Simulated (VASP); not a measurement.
# Co (P6_3/mmc) in VASP: further runs

Runs on Co. Level: PBEsol. Tasks: single point.

All numbers are computed with VASP 6.6.1; they aren't measurements. Logs are shortened: lines on timing, memory, paths and dates and some standing lists are left out, and cuts for length are marked.

## 1. The cell of the first run

The structure is hexagonal, space group P6_3/mmc (No. 194). Conventional cell: a = 2.471 Å, b = 2.471 Å, c = 8.088 Å, α = 90.00°, β = 90.00°, γ = 120.00°. Co (site symmetry -3m) has 12 Co at 2.47 Å within 3.3 Å. Within 3.3 Å of Co (site symmetry -6m2) lie 12 Co at 2.47 Å.

## 2. Single point, PBEsol, collinear spin, ferromagnetic start

File INCAR:

```
SYSTEM = Co
  ALGO = Normal
  EDIFF = 1E-6
  ENCUT = 690
  GGA = PS
  GGA_COMPAT = .FALSE.
  ISIF = 2
  ISMEAR = 0
  ISPIN = 2
  LASPH = .TRUE.
  LCHARG = .FALSE.
  LMAXMIX = 4
  LORBIT = 11
  LREAL = .FALSE.
  LWAVE = .FALSE.
  MAGMOM = 3 3 3 3
  NBANDS = 46
  NELM = 200
  PREC = Accurate
  SIGMA = 0.1
```

File KPOINTS:

```
k-points
0
G
  9 9 2
  0 0 0
```

File POSCAR:

```
Co
1.0
    2.4705617809      0.0000000000      0.0000000000
   -1.2352808905      2.1395692639      0.0000000000
    0.0000000000      0.0000000000      8.0882338000
Co
4
Direct
    0.0000000000      0.0000000000      0.0000000000
    0.3333333300      0.6666666700      0.2500000000
    0.0000000000      0.0000000000      0.5000000000
    0.6666666700      0.3333333300      0.7500000000
```

Potentials or basis: VASP PAW PBE potentials, release 64 (Co_sv).

Run with:

```console
$ cat potpaw_PBE.64/Co_sv/POTCAR > POTCAR
$ mpirun -np 1 vasp_std > vasp.out
```

OUTCAR:

```text
SYSTEM = Co
   EDIFF = 1E-6
   ENCUT = 690
   GGA = PS
   ISIF = 2
   ISMEAR = 0
   ISPIN = 2
   LASPH = .TRUE.
   LORBIT = 11
   LREAL = .FALSE.
   NELM = 200
   PREC = Accurate

 ion  position               nearest neighbor table
   1  0.000  0.000  0.000-   2 2.47   4 2.47   4 2.47   2 2.47   4 2.47   2 2.47
   2  0.333  0.667  0.250-   1 2.47   3 2.47   1 2.47   3 2.47   1 2.47   3 2.47
   3  0.000  0.000  0.500-   2 2.47   4 2.47   4 2.47   2 2.47   4 2.47   2 2.47
   4  0.667  0.333  0.750-   1 2.47   3 2.47   1 2.47   3 2.47   1 2.47   3 2.47

  LATTYP: Found a hexagonal cell.
 ALAT       =     2.4705617809
 C/A-ratio  =     3.2738439745

  Lattice vectors:

 A1 = (   2.4705617809,   0.0000000000,   0.0000000000)
 A2 = (  -1.2352808905,   2.1395692639,   0.0000000000)
 A3 = (   0.0000000000,   0.0000000000,   8.0882338000)

Analysis of symmetry for initial positions (statically):
=====================================================================
 Subroutine PRICEL returns:
 Original cell was already a primitive cell.

 Routine SETGRP: Setting up the symmetry group for a
 hexagonal supercell.

 Subroutine GETGRP returns: Found 24 space group operations
 (whereof 12 operations were pure point group operations)
 out of a pool of 24 trial point group operations.

The static configuration has the point symmetry D_3d.
 The point group associated with its full space group is D_6h.

Analysis of symmetry for dynamics (positions and initial velocities):
=====================================================================
 Subroutine PRICEL returns:
 Original cell was already a primitive cell.

 Routine SETGRP: Setting up the symmetry group for a
 hexagonal supercell.

 Subroutine GETGRP returns: Found 24 space group operations
 (whereof 12 operations were pure point group operations)
 out of a pool of 24 trial point group operations.

The dynamic configuration has the point symmetry D_3d.
 The point group associated with its full space group is D_6h.

Analysis of structural, dynamic, and magnetic symmetry:
=====================================================================
 Subroutine PRICEL returns:
 Original cell was already a primitive cell.

 Routine SETGRP: Setting up the symmetry group for a
 hexagonal supercell.

 Subroutine GETGRP returns: Found 24 space group operations
 (whereof 12 operations were pure point group operations)
 out of a pool of 24 trial point group operations.

The overall configuration has the point symmetry D_3d.
 The point group associated with its full space group is D_6h.

 Subroutine INISYM returns: Found 24 space group operations
 (whereof 12 operations are pure point group operations),
 and found     1 'primitive' translations

----------------------------------------------------------------------------------------

                                     Primitive cell

  volume of cell :      42.7539

  direct lattice vectors                    reciprocal lattice vectors
     2.470561781  0.000000000  0.000000000     0.404766239  0.233691897  0.000000000
    -1.235280890  2.139569264  0.000000000     0.000000000  0.467383794  0.000000000
     0.000000000  0.000000000  8.088233800     0.000000000  0.000000000  0.123636386

  length of vectors
     2.470561781  2.470561781  8.088233800     0.467383794  0.467383794  0.123636386

  position of ions in fractional coordinates (direct lattice)
     0.000000000  0.000000000  0.000000000
     0.333333330  0.666666670  0.250000000
     0.000000000  0.000000000  0.500000000
     0.666666670  0.333333330  0.750000000

  ion indices of the primitive-cell ions
   primitive index   ion index
                 1           1
                 2           2
                 3           3
                 4           4

----------------------------------------------------------------------------------------

 KPOINTS: k-points

Automatic generation of k-mesh.
 Grid dimensions read from file:
 generate k-points for:    9    9    2

 Generating k-lattice:

  Cartesian coordinates                     Fractional coordinates (reciprocal lattice)
     0.044974027  0.025965766  0.000000000     0.111111111 -0.000000000  0.000000000
     0.000000000  0.051931533  0.000000000     0.000000000  0.111111111  0.000000000
     0.000000000  0.000000000  0.061818193     0.000000000  0.000000000  0.500000000

  Length of vectors
     0.051931533  0.051931533  0.061818193

  Shift w.r.t. Gamma in fractional coordinates (k-lattice)
     0.000000000  0.000000000  0.000000000

 Subroutine IBZKPT returns following result:
 ===========================================

 Found     24 irreducible k-points:

 Following reciprocal coordinates:
            Coordinates               Weight
  0.000000  0.000000  0.000000      1.000000
  0.111111  0.000000  0.000000      6.000000
  0.222222  0.000000  0.000000      6.000000
  0.333333  0.000000  0.000000      6.000000
  0.444444  0.000000  0.000000      6.000000
  0.111111  0.111111  0.000000      6.000000
[... 16 lines left out ...]
  0.333333  0.222222  0.500000     12.000000
  0.333333  0.333333  0.500000      2.000000
   k-points           NKPTS =     24   k-points in BZ     NKDIM =     24   number of bands    NBANDS=     46
   number of dos      NEDOS =    301   number of ions     NIONS =      4
   total plane-waves  NPLWV =  40320
   dimension x,y,z NGX =    24 NGY =   24 NGZ =   70
   dimension x,y,z NGXF=    48 NGYF=   48 NGZF=  140
   ions per type =               4
   NGX,Y,Z   is equivalent  to a cutoff of  16.15, 16.15, 14.39 a.u.
   NGXF,Y,Z  is equivalent  to a cutoff of  32.30, 32.30, 28.78 a.u.
 SYSTEM =  Co
   PREC   = accura    normal or accurate (medium, high low for compatibility)
   ISTART =      0    job   : 0-new  1-cont  2-samecut
   ICHARG =      2    charge: 1-file 2-atom 10-const
   ISPIN  =      2    spin polarized calculation?
   LNONCOLLINEAR =      F non collinear calculations
   LSORBIT =      F    spin-orbit coupling
   LASPH  =      T    aspherical Exc in radial PAW
   ENCUT  =  690.0 eV  50.71 Ry    7.12 a.u.   5.29  5.29 17.32*2*pi/ulx,y,z
   NELM   =    200;   NELMIN=  2; NELMDL= -5     # of ELM steps
   EDIFF  = 0.1E-05   stopping-criterion for ELM
   LREAL  =      F    real-space projection
[... 7 lines left out ...]
   TEBEG  =    0.0;   TEEND  =   0.0 temperature during run
   PSTRESS=    0.0 pullay stress
   NELECT =      68.0000    total number of electrons
   NUPDOWN=      -1.0000    fix difference up-down
   EMIN   =  10.00;   EMAX   =-10.00  energy-range for DOS
   EFERMI =   0.00;   METHOD = LEGACY
   ISMEAR =     0;   SIGMA  =   0.10  broadening in eV -4-tet -1-fermi 0-gaus
   EFERMI_NEDOS =   21; number of points for ismear=-14 and -15
   IALGO  =     38    algorithm
   IMIX   =      4    mixing-type and parameters
     AMIX     =   0.40;   BMIX     =  1.00
     AMIX_MAG =   1.60;   BMIX_MAG =  1.00
  volume/ion in A,a.u.               =      10.69        72.13
  Fermi-wavevector in a.u.,A,eV,Ry     =   1.910964  3.611199 49.685539  3.651784
  Thomas-Fermi vector in A             =   2.947679
   LORBIT       =     11    0 simple, 1 ext, 2 COOP (PROOUT), +10 PAW based schemes
   GGA     = PS    functional components
   LHFCALC =     F    Hartree Fock is set to
   AEXX    =    0.0000 exact exchange contribution
   IVDW    =     0    specifies the selected vdW correction
   LEPSILON=     F    determine dielectric tensor
   LRPA    =     F    only Hartree local field effects (RPA)
 spin polarized calculation
 Gauss-broadening in eV      SIGMA  =   0.10
  energy-cutoff  :      690.00
  volume of cell :       42.75
 maximum number of plane-waves:      1771
 NGX is ok and might be reduce to    24

 number of electron      68.0000000 magnetization      12.0000000

 number of electron      68.0000032 magnetization       6.4146359

 Free energy of the ion-electron system (eV)
  ---------------------------------------------------
  ext. energy  EPLUGINS =         0.00000000
  ---------------------------------------------------
  free energy    TOTEN  =       -31.19376334 eV

  energy without entropy =      -31.17129686  energy(sigma->0) =      -31.18253010

 E-fermi :  12.1219     XC(G=0): -14.1952

 val. band max:       12.1156323675   @ k =   0.4444   0.1111   0.0000
 cond. band min:      12.1335698503   @ k =   0.2222   0.1111   0.5000
 fundamental gap:      0.0179374828
 Fermi energy:        12.1218779635

 spin component 1

 k-point     1 :       0.0000    0.0000    0.0000
  band No.  band energies     occupation
      1     -83.7141      1.00000
      2     -83.7011      1.00000
      3     -83.6489      1.00000
      4     -83.6358      1.00000
      5     -47.2574      1.00000
      6     -47.1316      1.00000
[... 38 lines left out ...]
     45      34.4830      0.00000
     46      35.3963      0.00000
[... 1085 lines left out ...]
      5     -47.1606      1.00000
      6     -47.1606      1.00000
[... 38 lines left out ...]
     45      22.9785      0.00000
     46      22.9785      0.00000
 Fermi energy:        12.1218779635

 spin component 2

 k-point     1 :       0.0000    0.0000    0.0000
  band No.  band energies     occupation
      1     -81.6926      1.00000
      2     -81.6689      1.00000
      3     -81.6515      1.00000
      4     -81.6277      1.00000
      5     -45.2740      1.00000
      6     -45.1087      1.00000
[... 38 lines left out ...]
     45      34.2755      0.00000
     46      35.2476      0.00000
[... 1086 lines left out ...]
      6     -45.2090      1.00000
[... 38 lines left out ...]
     45      23.6071      0.00000
     46      23.6071      0.00000

------------------------ aborting loop because EDIFF is reached ----------------------------------------

  FORCE on cell =-STRESS in cart. coord.  units (eV):
  Direction    XX          YY          ZZ          XY          YZ          ZX
  --------------------------------------------------------------------------------------
  -------------------------------------------------------------------------------------
  Total       -2.0051656     -2.0051656     -2.1975557      0.0000000      0.0000000      0.0000000
  in kB      -75.1424007    -75.1424007    -82.3521040      0.0000000      0.0000000      0.0000000
  external PRESSURE =     -77.5456351 kB  Pullay stress =       0.0000000 kB

 VOLUME and BASIS-vectors are now :
 -----------------------------------------------------------------------------
  energy-cutoff  :      690.00
  volume of cell :       42.75
      direct lattice vectors                 reciprocal lattice vectors
     2.470561781  0.000000000  0.000000000     0.404766239  0.233691897  0.000000000
    -1.235280890  2.139569264  0.000000000     0.000000000  0.467383794  0.000000000
     0.000000000  0.000000000  8.088233800     0.000000000  0.000000000  0.123636386

 POSITION                                       TOTAL-FORCE (eV/Angst)
 -----------------------------------------------------------------------------------
      0.00000      0.00000      0.00000         0.000000     -0.000000      0.000000
     -0.00000      1.42638      2.02206        -0.000000      0.000000     -0.000000
      0.00000      0.00000      4.04412         0.000000     -0.000000      0.000000
      1.23528      0.71319      6.06618         0.000000     -0.000000      0.000000
 -----------------------------------------------------------------------------------
    total drift:                                0.000000      0.000000      0.000000

  FREE ENERGIE OF THE ION-ELECTRON SYSTEM (eV)
  ---------------------------------------------------
  free  energy   TOTEN  =       -31.1937633445 eV

  energy  without entropy=      -31.1712968593  energy(sigma->0) =      -31.18253010

 total charge

# of ion       s       p       d       tot
------------------------------------------
    1        2.251   6.124   6.692  15.067
    2        2.251   6.125   6.685  15.061
    3        2.251   6.124   6.692  15.067
    4        2.251   6.125   6.685  15.061
--------------------------------------------------
tot          9.003  24.498  26.754  60.254

 magnetization (x)

# of ion       s       p       d       tot
------------------------------------------
    1       -0.004  -0.012   1.657   1.640
    2       -0.004  -0.011   1.685   1.670
    3       -0.004  -0.012   1.657   1.640
    4       -0.004  -0.011   1.685   1.670
--------------------------------------------------
tot         -0.017  -0.046   6.684   6.621
```

Run time: 99 s. Hardware: 1 thread of Intel Xeon Platinum 8559C (Emerald Rapids), shared host; peak memory 0.27 GiB.

Results:

- Free energy: -31.1938 eV
- Pressure: -7.8 GPa
- Net moment: 6.41 μB per cell
- Site moments: Co +1.64, +1.67 (each value once) μB
- Valence electrons inside the program's atomic spheres: Co 15.07, 15.06 (each value once)

Caveat: the k points lie up to 0.39 Å⁻¹ apart; the PAW data sets were made with another functional, which shifts forces and pressure a little.

## 3. Single point, PBEsol, collinear spin, ferromagnetic start

File INCAR:

```
ALGO = Normal
EDIFF = 1E-6
ENCUT = 690
GGA = PS
GGA_COMPAT = F
ISIF = 2
ISMEAR = 0
ISPIN = 2
LASPH = T
LCHARG = T
LELF = T
LMAXMIX = 4
LORBIT = 11
LREAL = F
LVHAR = T
LWAVE = F
MAGMOM = 3 3
NBANDS = 28
NELM = 200
PREC = Accurate
SIGMA = 0.1
```

File KPOINTS:

```
k-points
0
Gamma
  9 9 4
```

File POSCAR:

```
Co
1.0
    2.4719999032      0.0000000000      0.0000000000
   -1.2359999516      2.1408147143      0.0000000000
    0.0000000000      0.0000000000      4.0211440800
Co
2
Direct
    0.3333333300      0.6666666700      0.2500000000
    0.6666666700      0.3333333300      0.7500000000
```

Potentials or basis: VASP PAW PBE potentials, release 64 (Co_sv).

Run with:

```console
$ cat potpaw_PBE.64/Co_sv/POTCAR > POTCAR
$ mpirun -np 1 vasp_std > vasp.out
```

It took 45 s on 1 thread of Intel Xeon Platinum 8259CL at 2.50GHz (Skylake/Cascade Lake), shared host; peak memory 0.19 GiB.

Results (log left out):

```yaml
Free_energy: -15.6143 eV
Pressure: -8.2 GPa
Net_moment: 3.09 μB per cell
Site_moments: Co +1.61 μB
Valence_electrons_inside_the_program's_atomic_spheres: Co 15.07
```

Stress tensor (GPa, compression positive):
```
-7.89  0.00  0.00
 0.00 -7.89  0.00
 0.00  0.00 -8.83
```

Levels at points of the mesh, in eV from the Fermi level:
Spin up:
```csv
k point,band 16,band 17,band 18,band 19,band 20,band 21
"(0.00, 0.00, 0.00)",-1.88,-1.88,-0.75,-0.75,-0.30,6.40
"(0.00, 0.00, 0.50)",-2.64,-1.07,-1.07,-1.07,-1.07,14.96
```
Spin down:
| k point | band 13 | band 14 | band 15 | band 16 | band 17 | band 18 | band 19 | band 20 |
| --- | --- | --- | --- | --- | --- | --- | --- | --- |
| (0.00, 0.00, 0.00) | -1.03 | -0.66 | -0.66 | -0.29 | -0.18 | -0.18 | 1.07 | 1.07 |
| (0.00, 0.00, 0.50) | -1.09 | -1.09 | -1.09 | -1.09 | 0.71 | 0.71 | 0.71 | 0.71 |

Caveat: the k points lie up to 0.39 Å⁻¹ apart; the PAW data sets were made with another functional, which shifts forces and pressure a little.
